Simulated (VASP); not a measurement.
Write the native input for VASP 6.6.1 that does the following.

```yaml
Task: single point
Functional: PBE
Potentials_or_basis: VASP PAW PBE potentials, release 64 (Ge_d)
Cutoff: 410 eV
k_mesh: 12 × 12 × 1
Occupations: gaussian, width 0.03 eV
Spin: no spin polarisation
Dipole_correction: yes
Further_INCAR_settings: ALGO = Normal; EDIFF = 1e-06; NBANDS = 21; NELMDL = -8
```

The structure of Ge lies in POSCAR:

```
Ge
1.0
    4.0436245798      0.0000000000      0.0000000000
   -2.0218122899      3.5018816094      0.0000000000
    0.0000000000      0.0000000000     25.1599999975
Ge
2
Direct
    0.3333333333      0.6666666667      0.2782496616
    0.6666666667      0.3333333333      0.3052161572
```

These files were run (other wordings do the same):

INCAR

```
PREC = Accurate
ENCUT = 410
EDIFF = 1E-6
ISMEAR = 0
SIGMA = 0.03
LREAL = F
LASPH = T
NELM = 120
ALGO = Normal
ISIF = 2
LWAVE = F
LCHARG = F
LDIPOL = T
IDIPOL = 3
DIPOL = 0.5 0.5 0.292
GGA = PE
NBANDS = 21
GGA_COMPAT = F
NELMDL = -8
```

KPOINTS

```
regular mesh
0
Gamma
  12 12 1
```

Potentials or basis: VASP PAW PBE potentials, release 64 (Ge_d).

Run with:

```console
$ cat potpaw_PBE.64/Ge_d/POTCAR > POTCAR
$ mpirun -np 1 vasp_std > vasp.out
```

Results of the run:

The band gap on the k mesh is zero (filled and empty bands touch).

Wall time 2.6 min on 1 thread of Intel Xeon 8481C, with other jobs on the host, peak memory 0.37 GiB.
